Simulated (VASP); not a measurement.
# Cd4Te3Se in VASP: a series of runs

Cd4Te3Se is run at these levels: PBEsol; tasks: single point.

Everything below comes from runs of VASP 6.6.1. Logs are shortened: lines on timing, memory, paths and dates and some standing lists are left out, and cuts for length are marked.

**1. The cell of the first run**

The cell holds a disordered packing, 16 atoms: a = 8.642 Å, b = 8.252 Å, c = 8.491 Å, α = 86.51°, β = 88.61°, γ = 89.54°.

**2. Single point, PBEsol**

Contents of INCAR:

```
SYSTEM = Cd4Te3Se
ALGO = Normal
EDIFF = 1E-6
ENCUT = 400
GGA = PS
GGA_COMPAT = .FALSE.
ISIF = 2
ISMEAR = -1
ISYM = 0
LASPH = .TRUE.
LCHARG = .FALSE.
LREAL = .FALSE.
LWAVE = .FALSE.
NBANDS = 86
NELM = 120
PREC = Accurate
SIGMA = 0.1896
```

Contents of KPOINTS:

```
Automatic mesh
0
Gamma
  1 1 1
  0.25 0.25 0.25
```

Contents of POSCAR:

```
Cd4Te3Se
1.0
    8.6414990000      0.0324630000      0.1037470000
    0.0324630000      8.2484300000      0.2550010000
    0.1037470000      0.2550010000      8.4862870000
Cd Te Se
8 6 2
Direct
    0.6144381543      0.7289954799      0.9295779542
    0.6156324101      0.6637488751      0.4544985761
    0.2835100203      0.2752678291      0.3757161541
    0.8978760940      0.1774648181      0.0753138967
    0.8578313115      0.5177409929      0.7596475472
    0.2879518037      0.0959575737      0.9296625941
    0.4720108377      0.1520364784      0.6373028437
    0.1795644814      0.7536130869      0.9228042409
    0.7373311500      0.2140449738      0.7872715621
    0.0624127707      0.9167146060      0.2057389434
    1.0016907916      0.5037550444      0.3570766043
    0.2975264606      0.4001795736      0.7601507386
    0.7153966607      0.9342734165      0.2147450454
    0.4543874600      0.5802296876      0.1886630176
    0.2973740164      0.8975338361      0.4935091533
    0.6681090501      0.8958993525      0.7056563677
```

Potentials or basis: VASP PAW PBE potentials, release 64 (Cd, Te, Se).

On the command line:

```console
$ cat potpaw_PBE.64/Cd/POTCAR potpaw_PBE.64/Te/POTCAR potpaw_PBE.64/Se/POTCAR > POTCAR
$ mpirun -np 1 vasp_std > vasp.out
```

OUTCAR:

```text
SYSTEM = Cd4Te3Se
   EDIFF = 1E-6
   ENCUT = 400
   GGA = PS
   ISIF = 2
   ISMEAR = -1
   ISYM = 0
   LASPH = .TRUE.
   LREAL = .FALSE.
   NELM = 120
   PREC = Accurate

 ion  position               nearest neighbor table
   1  0.614  0.729  0.930-  16 2.32  14 2.79   5 3.11  13 3.18   8 3.76
   2  0.616  0.664  0.454-  14 2.81  16 3.00  13 3.04   5 3.52  11 3.67
   3  0.284  0.275  0.376-   7 2.91  11 3.07  15 3.22  14 3.24  12 3.49
   4  0.898  0.177  0.075-  13 2.75  10 2.76   9 2.84   6 3.63   5 3.78
   5  0.858  0.518  0.760-   9 2.72   1 3.11   2 3.52  11 3.62   8 3.75   4 3.78
   6  0.288  0.096  0.930-  12 2.82   7 2.93   8 2.99  10 3.30   4 3.63
   7  0.472  0.152  0.637-   9 2.72  16 2.74  12 2.77   3 2.91   6 2.93  15 2.94
   8  0.180  0.754  0.923-  10 2.98   6 2.99  12 3.44  14 3.55   5 3.75   1 3.76
   9  0.737  0.214  0.787-   5 2.72   7 2.72  16 2.83   4 2.84
  10  0.062  0.917  0.206-   4 2.76   8 2.98  13 3.00  15 3.21   6 3.30  11 3.61
  11  0.002  0.504  0.357-   3 3.07  10 3.61   5 3.62   2 3.67
  12  0.298  0.400  0.760-   7 2.77   6 2.82   8 3.44   3 3.49
  13  0.715  0.934  0.215-   4 2.75  10 3.00   2 3.04   1 3.18
  14  0.454  0.580  0.189-   1 2.79   2 2.81   3 3.24   8 3.55
  15  0.297  0.898  0.494-   7 2.94  10 3.21   3 3.22
  16  0.668  0.896  0.706-   1 2.32   7 2.74   9 2.83   2 3.00

IMPORTANT INFORMATION: All symmetrisations will be switched off!
NOSYMM: (Re-)initialisation of all symmetry stuff for point group C_1.

----------------------------------------------------------------------------------------

                                     Primitive cell

  volume of cell :     604.2344

  direct lattice vectors                    reciprocal lattice vectors
     8.641499000  0.032463000  0.103747000     0.115739051 -0.000412149 -0.001402555
     0.032463000  8.248430000  0.255001000    -0.000412149  0.121349387 -0.003641340
     0.103747000  0.255001000  8.486287000    -0.001402555 -0.003641340  0.117963729

  length of vectors
     8.642182725  8.252434600  8.490751203     0.115748282  0.121404707  0.118028250

  position of ions in fractional coordinates (direct lattice)
     0.614438154  0.728995480  0.929577954
     0.615632410  0.663748875  0.454498576
     0.283510020  0.275267829  0.375716154
     0.897876094  0.177464818  0.075313897
     0.857831312  0.517740993  0.759647547
     0.287951804  0.095957574  0.929662594
     0.472010838  0.152036478  0.637302844
     0.179564481  0.753613087  0.922804241
     0.737331150  0.214044974  0.787271562
     0.062412771  0.916714606  0.205738943
     0.001690792  0.503755044  0.357076604
     0.297526461  0.400179574  0.760150739
     0.715396661  0.934273416  0.214745045
     0.454387460  0.580229688  0.188663018
     0.297374016  0.897533836  0.493509153
     0.668109050  0.895899353  0.705656368

  ion indices of the primitive-cell ions
   primitive index   ion index
                 1           1
                 2           2
                 3           3
                 4           4
                 5           5
                 6           6
                 7           7
                 8           8
                 9           9
                10          10
                11          11
                12          12
                13          13
                14          14
                15          15
                16          16

----------------------------------------------------------------------------------------

 KPOINTS: Automatic mesh

Automatic generation of k-mesh.
 Grid dimensions read from file:
 generate k-points for:    1    1    1

 Generating k-lattice:

  Cartesian coordinates                     Fractional coordinates (reciprocal lattice)
     0.115739051 -0.000412149 -0.001402555     1.000000000 -0.000000000  0.000000000
    -0.000412149  0.121349387 -0.003641340    -0.000000000  1.000000000  0.000000000
    -0.001402555 -0.003641340  0.117963729     0.000000000  0.000000000  1.000000000

  Length of vectors
     0.115748282  0.121404707  0.118028250

  Shift w.r.t. Gamma in fractional coordinates (k-lattice)
     0.250000000  0.250000000  0.250000000

 Subroutine IBZKPT returns following result:
 ===========================================

 Found      1 irreducible k-points:

 Following reciprocal coordinates:
            Coordinates               Weight
  0.250000  0.250000  0.250000      2.000000
   k-points           NKPTS =      1   k-points in BZ     NKDIM =      1   number of bands    NBANDS=     86
   number of dos      NEDOS =    301   number of ions     NIONS =     16
   total plane-waves  NPLWV = 169344
   dimension x,y,z NGX =    56 NGY =   54 NGZ =   56
   dimension x,y,z NGXF=   112 NGYF=  108 NGZF=  112
   ions per type =               8   6   2
   NGX,Y,Z   is equivalent  to a cutoff of  10.77, 10.88, 10.96 a.u.
   NGXF,Y,Z  is equivalent  to a cutoff of  21.54, 21.76, 21.93 a.u.
 SYSTEM =  Cd4Te3Se
   PREC   = accura    normal or accurate (medium, high low for compatibility)
   ISTART =      0    job   : 0-new  1-cont  2-samecut
   ICHARG =      2    charge: 1-file 2-atom 10-const
   ISPIN  =      1    spin polarized calculation?
   LNONCOLLINEAR =      F non collinear calculations
   LSORBIT =      F    spin-orbit coupling
   LASPH  =      T    aspherical Exc in radial PAW
   ENCUT  =  400.0 eV  29.40 Ry    5.42 a.u.  14.09 13.46 13.85*2*pi/ulx,y,z
   NELM   =    120;   NELMIN=  2; NELMDL= -5     # of ELM steps
   EDIFF  = 0.1E-05   stopping-criterion for ELM
   LREAL  =      F    real-space projection
   EDIFFG = 0.1E-04   stopping-criterion for IOM
   NSW    =      0    number of steps for IOM
   IBRION =     -1    ionic relax: 0-MD 1-quasi-New 2-CG
   NFREE  =      0    steps in history (QN), initial steepest desc. (CG)
   ISIF   =      2    stress and relaxation
   ISYM   =      0    0-nonsym 1-usesym 2-fastsym
   POTIM  = 0.5000    time-step for ionic-motion
   TEBEG  =    0.0;   TEEND  =   0.0 temperature during run
   PSTRESS=    0.0 pullay stress
   NELECT =     144.0000    total number of electrons
   NUPDOWN=      -1.0000    fix difference up-down
   EMIN   =  10.00;   EMAX   =-10.00  energy-range for DOS
   EFERMI =   0.00;   METHOD = LEGACY
   ISMEAR =    -1;   SIGMA  =   0.19  broadening in eV -4-tet -1-fermi 0-gaus
   EFERMI_NEDOS =   21; number of points for ismear=-14 and -15
   IALGO  =     38    algorithm
   IMIX   =      4    mixing-type and parameters
     AMIX     =   0.40;   BMIX     =  1.00
     AMIX_MAG =   1.60;   BMIX_MAG =  1.00
  volume/ion in A,a.u.               =      37.76       254.85
  Fermi-wavevector in a.u.,A,eV,Ry     =   1.014987  1.918047 14.016705  1.030199
  Thomas-Fermi vector in A             =   2.148247
   LORBIT       =      0    0 simple, 1 ext, 2 COOP (PROOUT), +10 PAW based schemes
   GGA     = PS    functional components
   LHFCALC =     F    Hartree Fock is set to
   AEXX    =    0.0000 exact exchange contribution
   IVDW    =     0    specifies the selected vdW correction
   LEPSILON=     F    determine dielectric tensor
   LRPA    =     F    only Hartree local field effects (RPA)
 non-spin polarized calculation
  energy-cutoff  :      400.00
  volume of cell :      604.23
 maximum number of plane-waves:     10983
 NGX is ok and might be reduce to    56

 number of electron     143.9999995 magnetization

 Free energy of the ion-electron system (eV)
  ---------------------------------------------------
  ext. energy  EPLUGINS =         0.00000000
  ---------------------------------------------------
  free energy    TOTEN  =       -34.39636668 eV

  energy without entropy =      -33.47806040  energy(sigma->0) =      -33.93721354

 E-fermi :   1.3825     XC(G=0):  -8.2839

 val. band max:        1.1891956776   @ k =   0.2500   0.2500   0.2500
 cond. band min:       1.4893627801   @ k =   0.2500   0.2500   0.2500
 fundamental gap:      0.3001671025
 Fermi energy:         1.3825105992

 k-point     1 :       0.2500    0.2500    0.2500
  band No.  band energies     occupation
      1     -12.2935      2.00000
      2     -10.7225      2.00000
      3     -10.3036      2.00000
      4      -9.9794      2.00000
      5      -9.6063      2.00000
      6      -9.4367      2.00000
      7      -9.0735      2.00000
      8      -8.4779      2.00000
      9      -7.8776      2.00000
     10      -7.6950      2.00000
     11      -7.6677      2.00000
     12      -7.6230      2.00000
     13      -7.5087      2.00000
     14      -7.4778      2.00000
     15      -7.4090      2.00000
     16      -7.3949      2.00000
     17      -7.3625      2.00000
     18      -7.3363      2.00000
     19      -7.3021      2.00000
     20      -7.2734      2.00000
     21      -7.2405      2.00000
     22      -7.2287      2.00000
     23      -7.2130      2.00000
     24      -7.1912      2.00000
     25      -7.1634      2.00000
     26      -7.1268      2.00000
     27      -7.1000      2.00000
     28      -7.0634      2.00000
     29      -7.0580      2.00000
     30      -7.0284      2.00000
     31      -6.9918      2.00000
     32      -6.9661      2.00000
     33      -6.9240      2.00000
     34      -6.9086      2.00000
     35      -6.8867      2.00000
     36      -6.8752      2.00000
     37      -6.8636      2.00000
     38      -6.8524      2.00000
     39      -6.8447      2.00000
     40      -6.8369      2.00000
     41      -6.8296      2.00000
     42      -6.8186      2.00000
     43      -6.8021      2.00000
     44      -6.7832      2.00000
     45      -6.7665      2.00000
     46      -6.7566      2.00000
     47      -6.7240      2.00000
     48      -6.6667      2.00000
     49      -3.9681      2.00000
     50      -3.2360      2.00000
     51      -3.0625      2.00000
     52      -2.9060      2.00000
     53      -2.4646      2.00000
     54      -2.2952      2.00000
     55      -1.9313      2.00000
     56      -1.7346      2.00000
     57      -1.4694      2.00000
     58      -1.3838      2.00000
     59      -1.2027      2.00000
     60      -0.9708      1.99999
     61      -0.6668      1.99996
     62      -0.4618      1.99988
     63      -0.2107      1.99955
     64      -0.0555      1.99898
     65      -0.0084      1.99870
     66       0.2061      1.99597
     67       0.2849      1.99390
     68       0.5318      1.97774
     69       0.6544      1.95792
     70       0.8631      1.87864
     71       0.9779      1.78838
     72       1.1892      1.46979
     73       1.4894      0.72545
     74       1.8230      0.17846
     75       2.2418      0.02129
     76       2.3576      0.01161
     77       2.6390      0.00264
     78       2.8195      0.00102
     79       3.3003      0.00008
     80       3.4626      0.00003
     81       3.6958      0.00001
     82       4.0215      0.00000
     83       4.1477      0.00000
     84       4.6599      0.00000
 [bands above 84 left out]

------------------------ aborting loop because EDIFF is reached ----------------------------------------

  FORCE on cell =-STRESS in cart. coord.  units (eV):
  Direction    XX          YY          ZZ          XY          YZ          ZX
  --------------------------------------------------------------------------------------
  -------------------------------------------------------------------------------------
  Total       -8.4045866     -7.6665521     -8.9286562      2.9166415     -4.5269272     -1.9099465
  in kB      -22.2854535    -20.3284943    -23.6750671      7.7337150    -12.0035203     -5.0643803
  external PRESSURE =     -22.0963383 kB  Pullay stress =       0.0000000 kB

 VOLUME and BASIS-vectors are now :
 -----------------------------------------------------------------------------
  energy-cutoff  :      400.00
  volume of cell :      604.23
      direct lattice vectors                 reciprocal lattice vectors
     8.641499000  0.032463000  0.103747000     0.115739051 -0.000412149 -0.001402555
     0.032463000  8.248430000  0.255001000    -0.000412149  0.121349387 -0.003641340
     0.103747000  0.255001000  8.486287000    -0.001402555 -0.003641340  0.117963729

 POSITION                                       TOTAL-FORCE (eV/Angst)
 -----------------------------------------------------------------------------------
      5.42977      6.27006      8.13831        -0.522120     -1.259787      2.527520
      5.38869      5.61077      4.09013         0.194171      0.559308      0.194889
      2.49787      2.37554      3.28804        -0.602158      0.270013     -0.027996
      7.77257      1.51216      0.77754        -0.028892      1.061702     -0.130835
      7.50857      4.49211      6.66761         0.498857      0.642748     -0.518389
      2.58790      1.03791      7.94373        -0.230490     -0.226757      0.467655
      4.14994      1.43190      5.49607        -0.818881     -0.775326     -0.829819
      1.67191      6.45727      8.04198         0.147251     -0.395361     -0.134686
      6.46027      1.99023      6.81209         1.104010      0.403611      0.699998
      0.59044      7.61595      1.98620         0.386535     -0.348014      0.492539
      0.06801      4.24630      3.15889         0.141477     -0.525525     -0.072132
      2.66293      3.50435      6.58377        -0.529657      0.661193      0.121414
      6.23471      7.78427      2.13485        -0.193528     -0.600037     -0.020192
      3.96500      4.84884      1.79615        -0.572937     -0.540440     -0.092863
      2.65009      7.53874      4.44778         0.191761      1.214642     -0.254350
      5.87576      7.59139      6.28617         0.834601     -0.141972     -2.422753
 -----------------------------------------------------------------------------------
    total drift:                               -0.001908      0.000547     -0.002994

  FREE ENERGIE OF THE ION-ELECTRON SYSTEM (eV)
  ---------------------------------------------------
  free  energy   TOTEN  =       -34.3963666762 eV

  energy  without entropy=      -33.4780604044  energy(sigma->0) =      -33.93721354
```

Wall time 2.2 min (1 thread of Intel Xeon 8481C, shared host); peak memory 0.4 GiB.

Results:

```yaml
Free_energy: -34.3964 eV
Pressure: -2.2 GPa
Largest_force: 2.872 eV/Å
```

Forces on the atoms (eV/Å):
```
Cd  -0.522 -1.260  2.528
Cd   0.194  0.559  0.195
Cd  -0.602  0.270 -0.028
Cd  -0.029  1.062 -0.131
Cd   0.499  0.643 -0.518
Cd  -0.230 -0.227  0.468
Cd  -0.819 -0.775 -0.830
Cd   0.147 -0.395 -0.135
Te   1.104  0.404  0.700
Te   0.387 -0.348  0.493
Te   0.141 -0.526 -0.072
Te  -0.530  0.661  0.121
Te  -0.194 -0.600 -0.020
Te  -0.573 -0.540 -0.093
Se   0.192  1.215 -0.254
Se   0.835 -0.142 -2.423
```

Caveat: the k points lie up to 0.76 Å⁻¹ apart; the atoms stand as in a frame of molecular dynamics; the PAW data sets were made with another functional, which shifts forces and pressure a little; spin-orbit coupling is left out, which moves the levels of the heavy elements.

[end of part 1 of 2]
